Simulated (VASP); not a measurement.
# CeC (Imm2) in VASP: single point with PBEsol

Aim: the single point of CeC with PBEsol.

Program: VASP 6.6.1. These are calculated values, not measurements. Logs are shortened: lines on timing, memory, paths and dates and some standing lists are left out, and cuts for length are marked.

## (1) The cell of the first run

The structure is orthorhombic, space group Imm2 (No. 44). Conventional cell: a = 3.834 Å, b = 3.834 Å, c = 5.423 Å, α = 90.00°, β = 90.00°, γ = 90.00°. Ce (site symmetry mm2) has 4 C at 2.24 to 2.47 Å within 3.0 Å. Within 3.0 Å of C (site symmetry mm2) lie 4 Ce at 2.24 to 2.47 Å.

## (2) Single point, PBEsol (atom 1 (Ce) moved 0.2 Å along y)

File INCAR:

```
ALGO = Normal
EDIFF = 1E-6
ENCUT = 520
GGA = PS
ISIF = 2
ISMEAR = 0
LASPH = True
LCHARG = False
LREAL = False
LWAVE = False
NBANDS = 15
NELM = 100
PREC = Accurate
SIGMA = 0.05
```

File KPOINTS:

```
k-points
0
Gamma
  10 10 10
```

File POSCAR:

```
CeC
1.0
    0.0000000000      2.7113585900      2.7113585900
    2.7113585900      0.0000000000      2.7113585900
    2.7113585900      2.7113585900      0.0000000000
Ce C
1 1
Direct
    0.0368818792     -0.0368818792      0.0368818792
    0.2500000000      0.2500000000      0.2500000000
```

Potentials or basis: VASP PAW PBE potentials, release 64 (Ce, C).

On the command line:

```console
cat potpaw_PBE.64/Ce/POTCAR potpaw_PBE.64/C/POTCAR > POTCAR
mpirun -np 1 vasp_std > vasp.out
```

OUTCAR:

```text
EDIFF = 1E-6
   ENCUT = 520
   GGA = PS
   ISIF = 2
   ISMEAR = 0
   LASPH = True
   LREAL = False
   NELM = 100
   PREC = Accurate

 ion  position               nearest neighbor table
   1  0.037  0.963  0.037-   2 2.24   2 2.24   2 2.47   2 2.47
   2  0.250  0.250  0.250-   1 2.24   1 2.24   1 2.47   1 2.47

  LATTYP: Found a face centered cubic cell.
 ALAT       =     5.4227171800

  Lattice vectors:

 A1 = (   0.0000000000,   2.7113585900,   2.7113585900)
 A2 = (   2.7113585900,   0.0000000000,   2.7113585900)
 A3 = (   2.7113585900,   2.7113585900,   0.0000000000)

Analysis of symmetry for initial positions (statically):
=====================================================================
 Subroutine PRICEL returns:
 Original cell was already a primitive cell.

 Routine SETGRP: Setting up the symmetry group for a
 face centered cubic supercell.

 Subroutine GETGRP returns: Found  4 space group operations
 (whereof  4 operations were pure point group operations)
 out of a pool of 48 trial point group operations.

The static configuration has the point symmetry C_2v.

Analysis of symmetry for dynamics (positions and initial velocities):
=====================================================================
 Subroutine PRICEL returns:
 Original cell was already a primitive cell.

 Routine SETGRP: Setting up the symmetry group for a
 face centered cubic supercell.

 Subroutine GETGRP returns: Found  4 space group operations
 (whereof  4 operations were pure point group operations)
 out of a pool of 48 trial point group operations.

The dynamic configuration has the point symmetry C_2v.

 Subroutine INISYM returns: Found  4 space group operations
 (whereof  4 operations are pure point group operations),
 and found     1 'primitive' translations

----------------------------------------------------------------------------------------

                                     Primitive cell

  volume of cell :      39.8649

  direct lattice vectors                    reciprocal lattice vectors
     0.000000000  2.711358590  2.711358590    -0.184409396  0.184409396  0.184409396
     2.711358590  0.000000000  2.711358590     0.184409396 -0.184409396  0.184409396
     2.711358590  2.711358590  0.000000000     0.184409396  0.184409396 -0.184409396

  length of vectors
     3.834440090  3.834440090  3.834440090     0.319406443  0.319406443  0.319406443

  position of ions in fractional coordinates (direct lattice)
     0.036881879  0.963118121  0.036881879
     0.250000000  0.250000000  0.250000000

  ion indices of the primitive-cell ions
   primitive index   ion index
                 1           1
                 2           2

----------------------------------------------------------------------------------------

 KPOINTS: k-points

Automatic generation of k-mesh.
 Grid dimensions read from file:
 generate k-points for:   10   10   10

 Generating k-lattice:

  Cartesian coordinates                     Fractional coordinates (reciprocal lattice)
    -0.018440940  0.018440940  0.018440940     0.100000000  0.000000000  0.000000000
     0.018440940 -0.018440940  0.018440940     0.000000000  0.100000000  0.000000000
     0.018440940  0.018440940 -0.018440940     0.000000000  0.000000000  0.100000000

  Length of vectors
     0.031940644  0.031940644  0.031940644

  Shift w.r.t. Gamma in fractional coordinates (k-lattice)
     0.000000000  0.000000000  0.000000000

 Subroutine IBZKPT returns following result:
 ===========================================

 Found    171 irreducible k-points:

 Following reciprocal coordinates:
            Coordinates               Weight
  0.000000  0.000000  0.000000      1.000000
  0.100000  0.000000  0.000000      4.000000
  0.000000  0.100000  0.000000      4.000000
  0.200000  0.000000  0.000000      4.000000
  0.000000  0.200000  0.000000      4.000000
  0.300000  0.000000  0.000000      4.000000
[... 16 lines left out ...]
  0.000000  0.400000  0.100000      8.000000
  0.100000  0.000000  0.400000      4.000000
 [... further k-points ...]
   k-points           NKPTS =    171   k-points in BZ     NKDIM =    171   number of bands    NBANDS=     15
   number of dos      NEDOS =    301   number of ions     NIONS =      2
   total plane-waves  NPLWV =  27000
   dimension x,y,z NGX =    30 NGY =   30 NGZ =   30
   dimension x,y,z NGXF=    60 NGYF=   60 NGZF=   60
   ions per type =               1   1
   NGX,Y,Z   is equivalent  to a cutoff of  13.01, 13.01, 13.01 a.u.
   NGXF,Y,Z  is equivalent  to a cutoff of  26.01, 26.01, 26.01 a.u.
 SYSTEM =  unknown system
   PREC   = accura    normal or accurate (medium, high low for compatibility)
   ISTART =      0    job   : 0-new  1-cont  2-samecut
   ICHARG =      2    charge: 1-file 2-atom 10-const
   ISPIN  =      1    spin polarized calculation?
   LNONCOLLINEAR =      F non collinear calculations
   LSORBIT =      F    spin-orbit coupling
   LASPH  =      T    aspherical Exc in radial PAW
   ENCUT  =  520.0 eV  38.22 Ry    6.18 a.u.   7.13  7.13  7.13*2*pi/ulx,y,z
   NELM   =    100;   NELMIN=  2; NELMDL= -5     # of ELM steps
   EDIFF  = 0.1E-05   stopping-criterion for ELM
   LREAL  =      F    real-space projection
   EDIFFG = 0.1E-04   stopping-criterion for IOM
   NSW    =      0    number of steps for IOM
   IBRION =     -1    ionic relax: 0-MD 1-quasi-New 2-CG
   NFREE  =      0    steps in history (QN), initial steepest desc. (CG)
   ISIF   =      2    stress and relaxation
   ISYM   =      2    0-nonsym 1-usesym 2-fastsym
   POTIM  = 0.5000    time-step for ionic-motion
   TEBEG  =    0.0;   TEEND  =   0.0 temperature during run
   PSTRESS=    0.0 pullay stress
   NELECT =      16.0000    total number of electrons
   NUPDOWN=      -1.0000    fix difference up-down
   EMIN   =  10.00;   EMAX   =-10.00  energy-range for DOS
   EFERMI =   0.00;   METHOD = LEGACY
   ISMEAR =     0;   SIGMA  =   0.05  broadening in eV -4-tet -1-fermi 0-gaus
   EFERMI_NEDOS =   21; number of points for ismear=-14 and -15
   IALGO  =     38    algorithm
   IMIX   =      4    mixing-type and parameters
     AMIX     =   0.40;   BMIX     =  1.00
     AMIX_MAG =   1.60;   BMIX_MAG =  1.00
  volume/ion in A,a.u.               =      19.93       134.51
  Fermi-wavevector in a.u.,A,eV,Ry     =   1.207585  2.282006 19.840867  1.458263
  Thomas-Fermi vector in A             =   2.343219
   LORBIT       =      0    0 simple, 1 ext, 2 COOP (PROOUT), +10 PAW based schemes
   GGA     = PS    functional components
   LHFCALC =     F    Hartree Fock is set to
   AEXX    =    0.0000 exact exchange contribution
   IVDW    =     0    specifies the selected vdW correction
   LEPSILON=     F    determine dielectric tensor
   LRPA    =     F    only Hartree local field effects (RPA)
 non-spin polarized calculation
 Gauss-broadening in eV      SIGMA  =   0.05
  energy-cutoff  :      520.00
  volume of cell :       39.86
 maximum number of plane-waves:      1090
 NGX is ok and might be reduce to    30
   NGX = 15   NGY = 15   NGZ = 15

 number of electron      16.0000000 magnetization

 Free energy of the ion-electron system (eV)
  ---------------------------------------------------
  ext. energy  EPLUGINS =         0.00000000
  ---------------------------------------------------
  free energy    TOTEN  =       -15.73436225 eV

  energy without entropy =      -15.73431535  energy(sigma->0) =      -15.73433880

 E-fermi :   6.1267     XC(G=0): -10.5057

 val. band max:        6.0897839115   @ k =   0.0000   0.0000   0.0000
 cond. band min:       6.1629374601   @ k =   0.5000   0.0000   0.5000
 fundamental gap:      0.0731535485
 Fermi energy:         6.1266618255

 k-point     1 :       0.0000    0.0000    0.0000
  band No.  band energies     occupation
      1     -27.8228      2.00000
      2     -10.2341      2.00000
      3     -10.1114      2.00000
      4     -10.0411      2.00000
      5      -2.6874      2.00000
      6       3.8555      2.00000
      7       3.8916      2.00000
      8       4.0836      2.00000
      9       6.0898      1.70308
     10       6.8991      0.00000
     11       6.9127      0.00000
     12       6.9732      0.00000
     13       7.0822      0.00000
     14       7.1252      0.00000
     15       7.1819      0.00000

 k-point     2 :       0.1000    0.0000    0.0000
  band No.  band energies     occupation
      1     -27.8101      2.00000
      2     -10.2521      2.00000
      3     -10.2272      2.00000
      4     -10.0911      2.00000
      5      -2.5485      2.00000
      6       3.8591      2.00000
      7       3.9786      2.00000
      8       4.0527      2.00000
      9       6.2377      0.00168
     10       6.8911      0.00000
     11       6.9114      0.00000
     12       6.9625      0.00000
     13       7.0991      0.00000
     14       7.1333      0.00000
     15       7.1850      0.00000

 k-point     3 :       0.0000    0.1000    0.0000
  band No.  band energies     occupation
      1     -27.8093      2.00000
      2     -10.3858      2.00000
      3     -10.1527      2.00000
      4     -10.0579      2.00000
      5      -2.4807      2.00000
      6       3.7735      2.00000
      7       4.0190      2.00000
      8       4.1414      2.00000
      9       6.2133      0.01423
     10       6.8933      0.00000
     11       6.9116      0.00000
     12       6.9459      0.00000
     13       7.0906      0.00000
     14       7.1723      0.00000
     15       7.2147      0.00000
[... 343 lines left out ...]
 k-point    23 :       0.0000    0.4000    0.1000
  band No.  band energies     occupation
      1     -27.6956      2.00000
      2     -11.4778      2.00000
      3     -10.3656      2.00000
      4     -10.2378      2.00000
      5      -1.3541      2.00000
      6       4.2399      2.00000
      7       4.8756      2.00000
      8       5.0690      2.00000
      9       6.5482      0.00000
     10       6.8382      0.00000
     11       6.9136      0.00000
     12       6.9496      0.00000
     13       7.0559      0.00000
     14       7.2054      0.00000
     15       7.3371      0.00000

 k-point    24 :       0.1000    0.0000    0.4000
  band No.  band energies     occupation
      1     -27.7021      2.00000
      2     -11.2165      2.00000
      3     -10.4358      2.00000
      4     -10.2731      2.00000
      5      -1.8171      2.00000
      6       4.0139      2.00000
      7       4.7715      2.00000
      8       4.9836      2.00000
      9       6.6227      0.00000
     10       6.8124      0.00000
     11       6.8726      0.00000
     12       6.9497      0.00000
     13       7.0538      0.00000
     14       7.1421      0.00000
     15       7.2503      0.00000

 [... further k-points ...]
[... 5 lines left out ...]
  --------------------------------------------------------------------------------------
  -------------------------------------------------------------------------------------
  Total        0.4173468     -0.0251466      0.4173468      0.0000000      0.0000000      1.0171179
  in kB       16.7732319     -1.0106452     16.7732319      0.0000000      0.0000000     40.8781303
  external PRESSURE =      10.8452729 kB  Pullay stress =       0.0000000 kB

 VOLUME and BASIS-vectors are now :
 -----------------------------------------------------------------------------
  energy-cutoff  :      520.00
  volume of cell :       39.86
      direct lattice vectors                 reciprocal lattice vectors
     0.000000000  2.711358590  2.711358590    -0.184409396  0.184409396  0.184409396
     2.711358590  0.000000000  2.711358590     0.184409396 -0.184409396  0.184409396
     2.711358590  2.711358590  0.000000000     0.184409396  0.184409396 -0.184409396

 POSITION                                       TOTAL-FORCE (eV/Angst)
 -----------------------------------------------------------------------------------
      2.71136      0.20000      2.71136        -0.000000     -1.138049     -0.000000
      1.35568      1.35568      1.35568         0.000000      1.138049      0.000000
 -----------------------------------------------------------------------------------
    total drift:                                0.000000     -0.000057      0.000000

  FREE ENERGIE OF THE ION-ELECTRON SYSTEM (eV)
  ---------------------------------------------------
  free  energy   TOTEN  =       -15.7343622452 eV

  energy  without entropy=      -15.7343153539  energy(sigma->0) =      -15.73433880
```

Run time: 78 s. Hardware: 1 thread of Intel Xeon 6975P-C (Granite Rapids), shared host; peak memory 0.28 GiB.

Results:

```
Free energy            : -15.7344 eV
Pressure               : 1.1 GPa
Largest force          : 1.138 eV/Å
Band gap on the k mesh : zero (band 8 reaches 6.16 eV, above the bottom of band 9 at 6.09 eV)
```

Forces on the atoms (eV/Å):
```
Ce   0.000 -1.138  0.000
C    0.000  1.138  0.000
```

Levels at points of the mesh, in eV from the Fermi level:
```tsv
k point	band 5	band 6	band 7	band 8	band 9	band 10	band 11	band 12
(0.00, 0.00, 0.00)	-8.81	-2.27	-2.24	-2.04	-0.04	0.77	0.79	0.85
(0.50, 0.00, 0.00)	-8.01	-1.98	-1.44	-0.67	0.47	0.67	0.73	0.79
(0.00, 0.50, 0.00)	-7.47	-1.64	-1.19	-0.49	0.42	0.72	0.77	0.89
(0.50, 0.50, 0.00)	-7.24	-3.18	-0.22	-0.20	0.65	0.70	0.72	0.81
(0.50, 0.00, 0.50)	-7.50	-3.03	-0.20	0.04	0.61	0.68	0.81	0.81
```

Caveat: the cell differs from its parent crystal (atom 1 (Ce) moved 0.2 Å along y); the PAW data sets were made with another functional, which shifts forces and pressure a little; spin-orbit coupling is left out, which moves the levels of the heavy elements; without U or exact exchange the f levels are misplaced, which can close gaps and shift moments and volumes. Spin polarisation is off, so any magnetic state and its effect on volume and gap are missing.
